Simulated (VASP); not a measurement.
# Ge2Sb2Te5 (P-3m1) in VASP: further runs, part 2 of 2

VASP 6.6.1.

## Step 3: Single point, PBE

File INCAR:

```
SYSTEM = Ge2Sb2Te5
PREC = Accurate ; ENCUT = 520
EDIFF = 1E-6 ; ISMEAR = 0
SIGMA = 0.03 ; LREAL = .False.
LASPH = .True. ; NELM = 100
ALGO = Fast ; ISIF = 2
LWAVE = .False. ; LCHARG = .False.
GGA = PE ; NBANDS = 44
```

File KPOINTS:

```
Automatic mesh
0
Gamma
  9 9 2
  0 0 0
```

File POSCAR:

```
Ge2Sb2Te5
1.0
    4.0650000000      0.0000000000      0.0000000000
   -2.0325000000      3.5203932664      0.0000000000
    0.0000000000      0.0000000000     17.7851000000
Ge Sb Te
2 2 5
Direct
    0.0000000000      0.0000000000      0.3314713560
    0.0000000000      0.0000000000      0.6685286440
    0.3333333333      0.6666666667      0.1121550832
    0.6666666667      0.3333333333      0.8878449168
    0.0000000000      0.0000000000      0.0000000000
    0.3333333333      0.6666666667      0.7913602895
    0.6666666667      0.3333333333      0.2086397105
    0.3333333333      0.6666666667      0.4097504733
    0.6666666667      0.3333333333      0.5902495267
```

Potentials or basis: VASP PAW PBE potentials, release 64 (Ge_d, Sb, Te).

On the command line:

```bash
cat potpaw_PBE.64/Ge_d/POTCAR potpaw_PBE.64/Sb/POTCAR potpaw_PBE.64/Te/POTCAR > POTCAR
mpirun -np 1 vasp_std > vasp.out
```

Run time: 6.9 min. Hardware: 1 thread of Oxide Virtual Turin-like, shared host; peak memory 0.46 GiB.

It converged, with:

```yaml
Free_energy: -33.2587 eV
Pressure: 6.7 GPa
Largest_force: 0.784 eV/Å
Band_gap_on_the_k_mesh: zero (bands 34 and 35 overlap by 0.13 eV)
```

Forces in eV/Å, atoms in the order of the input:
```
Ge   0.000  0.000 -0.543
Ge   0.000  0.000  0.543
Sb   0.000  0.000 -0.338
Sb   0.000  0.000  0.338
Te   0.000  0.000  0.000
Te   0.000  0.000 -0.784
Te   0.000  0.000  0.784
Te   0.000  0.000  0.646
Te   0.000  0.000 -0.646
```

Stress tensor (GPa, compression positive):
```
7.19 0.00 0.00
0.00 7.19 0.00
0.00 0.00 5.78
```

Levels at points of the mesh, in eV from the Fermi level:
| k point | band 32 | band 33 | band 34 | band 35 | band 36 | band 37 |
| --- | --- | --- | --- | --- | --- | --- |
| (0.00, 0.00, 0.00) | -1.06 | -0.92 | 0.13 | 0.16 | 0.16 | 0.22 |
| (0.00, 0.00, 0.50) | -1.58 | -0.70 | 0.09 | 0.18 | 0.18 | 0.25 |

Caveat: the cell stands under pressure; spin-orbit coupling is left out, which moves the levels of the heavy elements; this functional lacks dispersion, which binds layers or chains, so the pressure and a relaxed spacing across them are unreliable.

## Step 4: Single point, PBE

This run uses another cell than the first one, of 28.74 Å³/atom.

File INCAR:

```
PREC = Accurate
ENCUT = 520
EDIFF = 1E-6
ISMEAR = 0
SIGMA = 0.03
LREAL = F
LASPH = T
NELM = 80
ALGO = Fast
ISIF = 2
LWAVE = F
LCHARG = F
GGA = PE
NBANDS = 44
```

File KPOINTS:

```
regular mesh
0
Gamma
  9 9 2
```

Edit POSCAR of step 3 so:

```diff
@@ -2,5 +2,5 @@
 1.0
-    4.0650000000      0.0000000000      0.0000000000
-   -2.0325000000      3.5203932664      0.0000000000
-    0.0000000000      0.0000000000     17.7851000000
+    3.9655000000      0.0000000000      0.0000000000
+   -1.9827500000      3.4342237387      0.0000000000
+    0.0000000000      0.0000000000     18.9909000000
 Ge Sb Te
```

Potentials or basis: VASP PAW PBE potentials, release 64 (Ge_d, Sb, Te).

On the command line:

```bash
cat potpaw_PBE.64/Ge_d/POTCAR potpaw_PBE.64/Sb/POTCAR potpaw_PBE.64/Te/POTCAR > POTCAR
mpirun -np 1 vasp_std > vasp.out
```

OUTCAR:

```text
PREC = Accurate
   ENCUT = 520
   EDIFF = 1E-6
   ISMEAR = 0
   LREAL = F
   LASPH = T
   NELM = 80
   ISIF = 2
   GGA = PE

 ion  position               nearest neighbor table
   1  0.000  0.000  0.331-   8 2.73   8 2.73   8 2.73   7 3.27   7 3.27   7 3.27
   2  0.000  0.000  0.669-   9 2.73   9 2.73   9 2.73   6 3.27   6 3.27   6 3.27
   3  0.333  0.667  0.112-   7 2.93   7 2.93   7 2.93   5 3.13   5 3.13   5 3.13
   4  0.667  0.333  0.888-   6 2.93   6 2.93   6 2.93   5 3.13   5 3.13   5 3.13
   5  0.000  0.000  0.000-   3 3.13   4 3.13   3 3.13   4 3.13   4 3.13   3 3.13
   6  0.333  0.667  0.791-   4 2.93   4 2.93   4 2.93   2 3.27   2 3.27   2 3.27
[... 1346 lines left out ...]
  external PRESSURE =      53.6239158 kB  Pullay stress =       0.0000000 kB

 VOLUME and BASIS-vectors are now :
 -----------------------------------------------------------------------------
  energy-cutoff  :      520.00
  volume of cell :      258.63
      direct lattice vectors                 reciprocal lattice vectors
     3.965500000  0.000000000  0.000000000     0.252175009  0.145593310  0.000000000
    -1.982750000  3.434223739  0.000000000     0.000000000  0.291186619  0.000000000
     0.000000000  0.000000000 18.990900000     0.000000000  0.000000000  0.052656799

 POSITION                                       TOTAL-FORCE (eV/Angst)
 -----------------------------------------------------------------------------------
      0.00000      0.00000      6.29494        -0.000000      0.000000     -0.352078
      0.00000      0.00000     12.69596         0.000000      0.000000      0.352078
     -0.00000      2.28948      2.12993         0.000000     -0.000000     -0.395328
      1.98275      1.14474     16.86097         0.000000      0.000000      0.395328
      0.00000      0.00000      0.00000         0.000000      0.000000      0.000000
     -0.00000      2.28948     15.02864        -0.000000      0.000000     -0.501172
      1.98275      1.14474      3.96226         0.000000     -0.000000      0.501172
     -0.00000      2.28948      7.78153        -0.000000      0.000000      0.383009
      1.98275      1.14474     11.20937         0.000000     -0.000000     -0.383009
 -----------------------------------------------------------------------------------
    total drift:                               -0.000000     -0.000000      0.000000

  FREE ENERGIE OF THE ION-ELECTRON SYSTEM (eV)
  ---------------------------------------------------
  free  energy   TOTEN  =       -33.1571649733 eV

  energy  without entropy=      -33.1549077852  energy(sigma->0) =      -33.15603638
```

It took 6.6 min on 1 thread of Oxide Virtual Turin-like, shared host; peak memory 0.47 GiB.

Results:

| Property | Result |
| --- | --- |
| Free energy | -33.1572 eV |
| Pressure | 5.4 GPa |
| Largest force | 0.501 eV/Å |
| Band gap on the k mesh | zero (bands 34 and 35 overlap by 0.74 eV) |

Forces in eV/Å, atoms in the order of the input:
```
Ge   0.000  0.000 -0.352
Ge   0.000  0.000  0.352
Sb   0.000  0.000 -0.395
Sb   0.000  0.000  0.395
Te   0.000  0.000  0.000
Te   0.000  0.000 -0.501
Te   0.000  0.000  0.501
Te   0.000  0.000  0.383
Te   0.000  0.000 -0.383
```

Stress tensor (GPa, compression positive):
```
6.70 0.00 0.00
0.00 6.70 0.00
0.00 0.00 2.69
```

Levels at points of the mesh, in eV from the Fermi level:
```tsv
k point	band 32	band 33	band 34	band 35	band 36	band 37
(0.00, 0.00, 0.00)	-0.66	-0.60	0.60	0.84	0.84	0.90
(0.00, 0.00, 0.50)	-0.79	-0.01	0.39	0.85	0.85	0.95
```

Caveat: the cell stands under pressure; spin-orbit coupling is left out, which moves the levels of the heavy elements; this functional lacks dispersion, which binds layers or chains, so the pressure and a relaxed spacing across them are unreliable.

## Step 5: The runs side by side

```csv
cell,gap on the mesh (eV),pressure (GPa),largest force (eV/Å)
"a = 3.966, b = 3.965, c = 18.689 Å, angles 90.0, 90.0, 120.0°, 9 atoms",none,6.6,0.67
"a = 4.065, b = 4.065, c = 17.785 Å, angles 90.0, 90.0, 120.0°, 9 atoms",none,6.7,0.78
"a = 3.966, b = 3.965, c = 18.991 Å, angles 90.0, 90.0, 120.0°, 9 atoms",none,5.4,0.50
```

Alike in all rows: task single point; level PBE; potentials or basis VASP PAW PBE potentials, release 64 (Ge_d, Sb, Te); no spin polarisation; k mesh 9 × 9 × 2; cutoff (eV) 520; smearing gaussian 0.03 eV.

Caveats: the cell stands under pressure; spin-orbit coupling is left out, which moves the levels of the heavy elements; this functional lacks dispersion, which binds layers or chains, so the pressure and a relaxed spacing across them are unreliable.

Absolute energies hang on the potentials; compare differences alone.
